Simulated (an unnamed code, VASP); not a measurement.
Two plane-wave programs on Pt

```
Pt
1.0
     0.00000    1.96239    1.96239
     1.96239    0.00000    1.96239
     1.96239    1.96239    0.00000
Pt
1
Direct
  0.00000 0.00000 0.00000
```

Alike in both runs: functional r2SCAN; dispersion rVV10; k mesh 18 × 18 × 18; occupations gaussian, width 0.1 eV; no spin polarisation.

The unnamed code relaxed the structure, and its values are those at the end. VASP's run is a single point on that final structure, the one shown.

|  | VASP | unnamed code |
| --- | --- | --- |
| version | VASP 6.6.1 | unnamed code |
| potentials or method | VASP PAW PBE potentials, release 64 (Pt_sv_GW) | scalar-relativistic, plane waves, PAW |
| plane-wave cutoff (eV) | 630 | 500 |
| valence electrons in the cell | 18 | 18 |

```tsv
	VASP	unnamed code	unnamed code less VASP
gap on the k mesh at the Fermi level (eV)	none	none	-
pressure (GPa)	0.0	0.0	-0.01
```

VASP's potentials were made for PBE, not for r2SCAN. A gap of «none» marks a metal or a gap that the smearing closes.

Spin-orbit coupling is off throughout.

Run times:

- unnamed code: 4.8 s of wall time on 4 threads of an Intel Xeon 6975P-C (Granite Rapids), started by `dft run input.yaml --threads 4 --pin off --max-ram 10240MiB --backend cpu --events-out ev --progress --plain --runs-dir out`.

Each run was timed once on a host shared with other jobs, which can slow it. The unnamed code's time covers its whole relaxation, of 4 steps. The unnamed code was a development build.
